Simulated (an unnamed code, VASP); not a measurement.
**Ti2NbB3: VASP beside the unnamed code**

```
Ti Nb B
1.0
     3.22512    0.00000    0.00000
    -1.61256    2.79304    0.00000
     0.00000    0.00000    7.88979
Ti Nb B
2 1 3
Cartesian
  1.6126 0.9310 5.2379
  0.0000 1.8620 2.6519
  0.0000 0.0000 0.0000
  1.6126 0.9310 1.3396
  0.0000 1.8620 6.5502
  0.0000 0.0000 3.9449
```

Change from the starting cell: species swapped into the Eu2H3Br type (P-3m1, No. 164).

Alike in both runs: task relaxation of cell and atoms; functional PBE; k mesh 12 × 12 × 6; occupations gaussian, width 0.1 eV; no spin polarisation.

```csv
,VASP,unnamed code
version,VASP 6.6.1,unnamed code
potentials or method,"VASP PAW PBE potentials, release 64 (Ti_sv, Nb_sv, B)","scalar-relativistic, plane waves, PAW"
plane-wave cutoff (eV),600,420
valence electrons in the cell,46,46
```

```tsv
	VASP	unnamed code	unnamed code less VASP
gap on the k mesh at the Fermi level, each at its own relaxed structure (eV)	none	none	-
relaxed volume (Å³/atom)	11.83	11.84	+0.007
relaxed length of the cell vector where the two differ most in proportion (Å)	3.224	3.226	+0.0018
```

A gap of «none» marks a metal or a gap that the smearing closes.

Cost of the runs:

|  | VASP | unnamed code |
| --- | --- | --- |
| wall time | not given | 59 s |
| run on | 1 core | 1 thread |
| processor | Intel Xeon 6975P-C (Granite Rapids) | AMD EPYC 7R43 (Zen 3) |
| launch command | `mpirun -np 1 vasp_std > vasp.out` | `dft run input.yaml --threads 1 --pin off --max-ram 2560MiB --backend cpu --events-out ev --progress --plain --runs-dir out` |

Each run was timed once on a host shared with other jobs, which can slow it. The unnamed code's time covers its whole relaxation, of 4 steps. The unnamed code was a development build.
